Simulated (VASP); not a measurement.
Crystal: Br.

```xyz
2
Lattice="0.0000 3.2317 3.2317 3.2317 0.0000 3.2317 3.2317 3.2317 0.0000" Properties=species:S:1:pos:R:3 pbc="T T T"
Br   -0.8079   -0.8079   -0.8079
Br    0.8079    0.8079    0.8079
```

* Program: VASP 6.6.1
* Task: relaxation of cell and atoms
* Functional: LDA
* Potentials or basis: VASP PAW LDA potentials, release 64 (Br)
* Cutoff: 500 eV
* k mesh: 11 × 11 × 11
* Occupations: fermi-dirac, width 0.08 eV
* Spin: no spin polarisation

At the start: pressure 3.6 GPa; volume 33.75 Å³/atom.

Problem. How do energy, volume and symmetry change on relaxing?

Solution. Over 4 steps the energy falls by 43.5 meV/atom and the volume is 38.06 Å³/atom (+12.8 %); space group Fd-3m (No. 227, to 0.1 Å) before and after.

The path:
| step | energy change (eV) | largest force (eV/Å) | pressure (GPa) | volume (Å³) |
| --- | --- | --- | --- | --- |
| 1 | 0.0000 | 0.0000 | 3.59 | 67.50 |
| 2 | -0.0860 | 0.0000 | 0.32 | 75.17 |
| 3 | -0.0869 | 0.0000 | -0.03 | 76.31 |
| 4 | -0.0870 | 0.0000 | 0.02 | 76.12 |

Final structure:
```
Br
1.0
     0.00000    3.36380    3.36380
     3.36380    0.00000    3.36380
     3.36380    3.36380    0.00000
Br
2
Direct
  0.87500 0.87500 0.87500
  0.12500 0.12500 0.12500
```

Cost: the LDA cell relaxation behind this (2 atoms in its input) took 1.8 min of wall time on one MPI rank of Intel Xeon 8481C. The command was `mpirun -np 1 vasp_std > vasp.out`. The host was shared, so the time is rough.
